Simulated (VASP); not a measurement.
Set up this calculation in VASP 6.6.1, as the native input.

* Task: single point
* Functional: PBEsol
* Potentials or basis: VASP PAW PBE potentials, release 64 (Al, N)
* Cutoff: 520 eV
* k mesh: 9 × 7 × 1
* Occupations: gaussian, width 0.1 eV
* Spin: no spin polarisation
* Dipole correction: yes
* Further INCAR settings: ALGO = Normal; EDIFF = 1e-06; NBANDS = 16; NELMDL = -8

The structure of Al4N lies in POSCAR:

```
Al4N
1.0
    2.8390753335      0.0000000000      0.0000000000
    0.0000000000      4.0150588412      0.0000000000
    0.0000000000      0.0000000000     19.7163007569
Al N
4 1
Direct
    0.5000000000      0.5000000000      0.2028778141
    0.0000000000      0.0000000000      0.2748759888
    0.5000000000      0.5000000000      0.3489712104
    0.0000000000      0.0000000000      0.4167262844
    0.5000000000      0.0000000000      0.4643316191
```

One way to write it, as run:

INCAR

```
ALGO = Normal
DIPOL = 0.5 0.5 0.342
EDIFF = 1E-6
ENCUT = 520
GGA = PS
GGA_COMPAT = F
IDIPOL = 3
ISIF = 2
ISMEAR = 0
LASPH = T
LCHARG = F
LDIPOL = T
LREAL = F
LWAVE = F
NBANDS = 16
NELM = 120
NELMDL = -8
PREC = Accurate
SIGMA = 0.1
```

KPOINTS

```
k-points
0
Gamma
  9 7 1
```

Potentials or basis: VASP PAW PBE potentials, release 64 (Al, N).

Run with:

```bash
$ cat potpaw_PBE.64/Al/POTCAR potpaw_PBE.64/N/POTCAR > POTCAR
$ mpirun -np 1 vasp_std > vasp.out
```

It gave:

```
Largest force          : 0.279 eV/Å
Band gap on the k mesh : zero (an odd number of electrons rules out a gap without spin polarisation)
```

Caveat: the PAW data sets were made with another functional, which shifts forces and pressure a little.

Wall time 2.2 min on 1 thread of Intel Xeon 8481C (shared host), peak memory 0.35 GiB.
